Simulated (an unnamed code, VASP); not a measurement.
**One calculation of Ni, two programs**

POSCAR

```
Ni
1.0
    2.3057194960      0.0000000000      0.0000000000
    0.0000000000      2.3057194960      0.0000000000
    0.0000000000      0.0000000000      2.3057194960
Ni
1
Direct
    0.0000000000      0.0000000000      0.0000000000
```

INCAR.step1

```
PREC     = Accurate       # precision mode
ENCUT    = 600            # plane-wave cutoff, eV
ISMEAR   = 0              # smearing method
SIGMA    = 0.1            # smearing width, eV
LREAL    = False          # projectors in reciprocal space
LASPH    = True           # aspherical terms in the spheres
NELM     = 150            # most SCF steps
ISPIN    = 2              # spin polarisation
MAGMOM   = 0.94           # initial moments
LMAXMIX  = 4              # l up to which the mixer works
GGA      = PE             # functional
ALGO     = Normal         # electronic algorithm
EDIFF    = 1E-4           # SCF threshold, eV
LWAVE    = True           # write WAVECAR
LCHARG   = False          # write CHGCAR
```

Contents of INCAR.step2:

```
PREC     = Accurate       # precision mode
ENCUT    = 600            # plane-wave cutoff, eV
EDIFF    = 1E-6           # SCF threshold, eV
ISMEAR   = 0              # smearing method
SIGMA    = 0.1            # smearing width, eV
LREAL    = False          # projectors in reciprocal space
LASPH    = True           # aspherical terms in the spheres
NELM     = 150            # most SCF steps
ALGO     = Normal         # electronic algorithm
ISIF     = 3              # what is computed and relaxed
LWAVE    = False          # write WAVECAR
LCHARG   = False          # write CHGCAR
ISPIN    = 2              # spin polarisation
MAGMOM   = 0.94           # initial moments
LORBIT   = 11             # projections on sites
LMAXMIX  = 4              # l up to which the mixer works
METAGGA  = R2SCAN         # meta-GGA
LMIXTAU  = True         
IBRION   = 2              # ionic algorithm
NSW      = 100            # ionic steps
EDIFFG   = -0.01          # ionic threshold
ISTART   = 1
```

KPOINTS

```
regular mesh
0
Gamma
  24 24 24
```

Input for the unnamed code:

```yaml
crystal:
  lattice:
    - [2.305719496, 0.0, 0.0]
    - [0.0, 2.305719496, 0.0]
    - [0.0, 0.0, 2.305719496]
  atoms:
    - { symbol: Ni, position: [0.0, 0.0, 0.0], spin: 0.94 }
basis:
  ecutwfc: 500
kpoints:
  mp_grid: { grid: [24, 24, 24] }
hamiltonian:
  xc: r2scan
scf:
  occupations: { method: gaussian, width: 0.1 }
output:
  forces: true
  stress: true
  eigenvalues: true
  populations: true
magnetization:
  spin_polarized: true
relax:
  adjacent_minimum: "off"
  f_tol: 0.01
  max_steps: 80
  cell: { stress_tol: 0.05 }
```

Alike in both runs: task relaxation of cell and atoms; functional r2SCAN; k mesh 24 × 24 × 24; occupations gaussian, width 0.1 eV; collinear spin.

|  | VASP | unnamed code |
| --- | --- | --- |
| version | VASP 6.6.1 | unnamed code |
| potentials or method | VASP PAW PBE potentials, release 64 (Ni) | scalar-relativistic, plane waves, PAW |
| plane-wave cutoff (eV) | 600 | 500 |
| valence electrons in the cell | 10 | 18 |

|  | VASP | unnamed code | unnamed code less VASP |
| --- | --- | --- | --- |
| gap on the k mesh at the Fermi level, each at its own relaxed structure (eV) | none | none | - |
| net moment per atom (μB) | 0.83 | 0.85 | +0.016 |
| size of the moment on the site where the two differ most (μB) | 0.84 | 0.89 | +0.045 |
| relaxed volume (Å³/atom) | 12.24 | 12.25 | +0.008 |
| relaxed length of the cell vector where the two differ most in proportion (Å) | 2.305 | 2.305 | +0.0005 |

VASP's potentials were made for PBE, not for r2SCAN. Site moments also hang on the region over which each program counts them. A gap of «none» marks a metal or a gap that the smearing closes. VASP's potentials hold 10 valence electrons a cell and the unnamed code's 18, so a difference there can come from the potentials and not from the codes.
